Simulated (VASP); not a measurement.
Input of a VASP 6.6.1 run:

The input INCAR:

```
SYSTEM = K3Ta4SnO12
PREC = Accurate
ENCUT = 520
EDIFF = 1E-6
ISMEAR = -1
SIGMA = 0.05
LREAL = Auto
LASPH = .TRUE.
NELM = 200
ALGO = Normal
ISIF = 2
LWAVE = .FALSE.
LCHARG = .FALSE.
ISPIN = 2
MAGMOM = 1 1 0 0 0 0 0 0 0 0 0 0 0 0 0 0 0 0 0 0 0 0 0 0 0 0 0 0 0 0 0 0 0 0 0 0 0 0 0 0
LORBIT = 11
LMAXMIX = 4
GGA = PS
ISYM = -1
NBANDS = 187
GGA_COMPAT = .FALSE.
```

KPOINTS

```
explicit points
1
Reciprocal
  0.25000000   0.25000000   0.25000000 1
```

Contents of POSCAR:

```
K3Ta4SnO12
1.0
    7.9708780000      0.0000000000      0.0000000000
    0.0000000000      7.9708780000      0.0000000000
    0.0000000000      0.0000000000      7.9708780000
Sn K Ta O
2 6 8 24
Direct
    0.9451900000      0.9989710000      0.9988640000
    0.4451610000      0.4988810000      0.4990030000
    0.9992230000      0.0000820000      0.4996010000
    0.9992040000      0.4999430000      0.9999560000
    0.9949030000      0.4998540000      0.4995840000
    0.4949010000      0.9998520000      0.9995550000
    0.4992090000      0.9999010000      0.4997410000
    0.4992190000      0.5000380000      0.9996770000
    0.2452990000      0.2452190000      0.2449710000
    0.2448670000      0.2462740000      0.7529000000
    0.2450860000      0.7530540000      0.2462160000
    0.2452950000      0.7540370000      0.7537640000
    0.7453840000      0.2541020000      0.2537750000
    0.7449220000      0.2531130000      0.7462090000
    0.7450440000      0.7464280000      0.2529000000
    0.7452380000      0.7452310000      0.7450070000
    0.2523980000      0.2533400000      0.0001120000
    0.2668570000      0.2588350000      0.5001380000
    0.2524010000      0.7461860000      0.9996110000
    0.2673940000      0.7407570000      0.4996430000
    0.7671200000      0.2407470000      0.9996680000
    0.7524910000      0.2464380000      0.4996300000
    0.7669700000      0.7592290000      0.0001600000
    0.7520800000      0.7533090000      0.5001820000
    0.0045390000      0.2550010000      0.2547030000
    0.0043450000      0.2551510000      0.7454650000
    0.0043540000      0.7456730000      0.2548320000
    0.0045940000      0.7459740000      0.7455190000
    0.5046210000      0.2458930000      0.2456210000
    0.5043970000      0.2457460000      0.7546710000
    0.5043880000      0.7549090000      0.2451990000
    0.5046250000      0.7550870000      0.7548790000
    0.2521290000      0.0003230000      0.2531530000
    0.2525370000      0.9998680000      0.7460280000
    0.2665890000      0.5002420000      0.2587700000
    0.2673000000      0.4997720000      0.7405130000
    0.7671450000      0.9998140000      0.2407870000
    0.7669730000      0.0003790000      0.7586550000
    0.7524600000      0.4998700000      0.2459580000
    0.7523780000      0.5004290000      0.7533180000
```

Potentials or basis: VASP PAW PBE potentials, release 64 (Sn_d, K_sv, Ta_pv, O).

Launch:

```sh
$ cat potpaw_PBE.64/Sn_d/POTCAR potpaw_PBE.64/K_sv/POTCAR potpaw_PBE.64/Ta_pv/POTCAR potpaw_PBE.64/O/POTCAR > POTCAR
$ mpirun -np 1 vasp_std > vasp.out
```

Estimate the largest force.

0.214 eV/Å.

Predict the net moment.

1.68 μB per cell.

Estimate the site moments.

Sn +0.01; K +0.00; Ta +0.15, +0.17, +0.16 (each value once); O -0.01, +0.00, -0.00 (each value once) μB.

What does it give for the pressure?

3.6 GPa.

Forces in eV/Å, atoms in the order of the input:
```
Sn   0.053  0.000  0.002
Sn   0.054 -0.003 -0.001
K    0.006  0.000  0.000
K    0.009 -0.001 -0.003
K    0.027  0.000  0.001
K    0.027 -0.001  0.003
K    0.009 -0.001  0.000
K    0.006  0.000  0.000
Ta   0.155  0.056  0.063
Ta   0.171  0.056 -0.017
Ta   0.158 -0.013  0.027
Ta   0.204 -0.057 -0.033
Ta   0.195 -0.055 -0.035
Ta   0.173 -0.012  0.030
Ta   0.163  0.039 -0.008
Ta   0.158  0.063  0.060
O   -0.027  0.010 -0.021
O   -0.045 -0.002 -0.011
O   -0.037  0.005  0.008
O   -0.053  0.006  0.002
O   -0.049  0.005 -0.004
O   -0.035  0.001  0.013
O   -0.044 -0.008 -0.017
O   -0.020  0.011 -0.026
O   -0.098 -0.010 -0.010
O   -0.118 -0.018 -0.003
O   -0.113 -0.005 -0.011
O   -0.121 -0.010 -0.008
O   -0.135 -0.009 -0.008
O   -0.126 -0.007 -0.011
O   -0.130 -0.011 -0.001
O   -0.113 -0.011 -0.010
O   -0.019 -0.022  0.011
O   -0.038 -0.001  0.003
O   -0.037 -0.001 -0.001
O   -0.052  0.015  0.003
O   -0.049  0.013  0.001
O   -0.047 -0.006  0.000
O   -0.034  0.011  0.002
O   -0.027 -0.026  0.012
```

Caveat: a moment this small can come from the mesh or the smearing; the PAW data sets were made with another functional, which shifts forces and pressure a little.

Time and hardware: the PBEsol single point behind this (40 atoms in its input) took 5.9 min of wall time on one MPI rank of Intel Xeon Platinum 8488C (Sapphire Rapids). The host was shared with other jobs.
